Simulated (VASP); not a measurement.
A run of VASP 6.6.1 is set up as follows.

Contents of INCAR:

```
ALGO = Normal
EDIFF = 1E-8
ENCUT = 600
GGA = PS
IBRION = 6
ISIF = 3
ISMEAR = -1
LASPH = T
LCHARG = F
LREAL = F
LWAVE = F
NBANDS = 24
NELM = 80
NFREE = 2
NSW = 1
POTIM = 0.015
PREC = Accurate
SIGMA = 0.05
```

Contents of KPOINTS:

```
k-points
0
Gamma
  6 6 6
```

File POSCAR:

```
SnTe3
1.0
    0.0000000000      3.8612190000      3.8612190000
    3.8612190000      0.0000000000      3.8612190000
    3.8612190000      3.8612190000      0.0000000000
Te Sn
3 1
Direct
    0.5000000000      0.5000000000      0.5000000000
    0.7500000000      0.7500000000      0.7500000000
    0.2500000000      0.2500000000      0.2500000000
    0.0000000000      0.0000000000      0.0000000000
```

Potentials or basis: VASP PAW PBE potentials, release 64 (Te, Sn_d).

Launch:

```sh
$ cat potpaw_PBE.64/Te/POTCAR potpaw_PBE.64/Sn_d/POTCAR > POTCAR
$ mpirun -np 1 vasp_std > vasp.out
```

Problem. Predict the elastic constants C11, C12, C44.

Solution. 72, 30, -60 GPa.

Problem. Estimate the Voigt bulk modulus.

Solution. 44 GPa.

Problem. What does it give for the highest phonon frequency at Γ, LO-TO splitting left out?

Solution. 62 cm⁻¹.

Clamped-ion elastic tensor (GPa):
```
 72  30  30   0   0   0
 30  72  30   0   0   0
 30  30  72   0   0   0
  0   0   0 -18   0   0
  0   0   0   0 -18   0
  0   0   0   0   0 -18
```

Pressure term: the cell is under a tension of 2.8 GPa (a pressure of −2.8 GPa), the mean of the first three numbers on the first "in kB" line of OUTCAR. With IBRION = 6, VASP's tables follow a convention in which the nine constants of the upper-left block (C11, C12, …, C33) lack the cell's pressure, while stability, moduli and sound speeds follow from the slopes of stress against strain, which include it. So 2.8 GPa was taken from those nine, and the others, such as C44, are unchanged. That makes C11 72 GPa in place of 75, and the Voigt bulk modulus 44 GPa in place of 47.

Caveat: the cell is under stress, which shifts elastic constants; some modes are imaginary; the elastic tensor has a negative eigenvalue, so either the cell is unstable as it stands or the mesh is too thin; the PAW data sets were made with another functional, which shifts forces and pressure a little.

Time and hardware: the PBEsol elastic-constant run behind this (4 atoms in its input) took 17 min of wall time on one MPI rank of Intel Xeon 6975P-C (Granite Rapids). The host was shared, so the time is rough.
